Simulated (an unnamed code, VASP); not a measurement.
## CuO in VASP and in the unnamed code

```xyz
4
Lattice="2.0814 -2.0824 0.1630 2.0814 2.0824 0.1630 -0.4035 0.0000 5.1353" Properties=species:S:1:pos:R:3 pbc="T T T"
Cu    1.0407    1.0412    0.0815
Cu    0.8389   -1.0412    2.6491
O     1.9805   -0.0003    1.4468
O     1.7788    0.0003    4.0144
```

Alike in both runs: functional PBE; k mesh 16 × 16 × 8; occupations gaussian, width 0.1 eV; no spin polarisation.

The unnamed code relaxed the structure, and its values are those at the end. VASP's run is a single point on that final structure, the one shown.

|  | VASP | unnamed code |
| --- | --- | --- |
| version | VASP 6.6.1 | unnamed code |
| potentials or method | VASP PAW PBE potentials, release 64 (Cu, O) | scalar-relativistic, plane waves, PAW |
| plane-wave cutoff (eV) | 520 | 420 |
| valence electrons in the cell | 34 | 50 |

|  | VASP | unnamed code | unnamed code less VASP |
| --- | --- | --- | --- |
| gap on the k mesh at the Fermi level (eV) | none | none | - |
| pressure (GPa) | 0.7 | 0.0 | -0.70 |

A gap of «none» marks a metal or a gap that the smearing closes. With one functional, cell and mesh, what is left measures potentials, basis and numerics. VASP's potentials hold 34 valence electrons a cell and the unnamed code's 50, so a difference there can come from the potentials and not from the codes.

Cost of the runs:

- unnamed code: 6.9 min of wall time on 2 threads of an Arm Neoverse V1, started by `dft run input.yaml --threads 2 --pin off --max-ram 5120MiB --backend cpu --events-out ev --progress --plain --runs-dir out`.

Each run was timed once on a shared host, so it is rough. The unnamed code's time covers its whole relaxation, of 21 steps. The unnamed code was a development build.
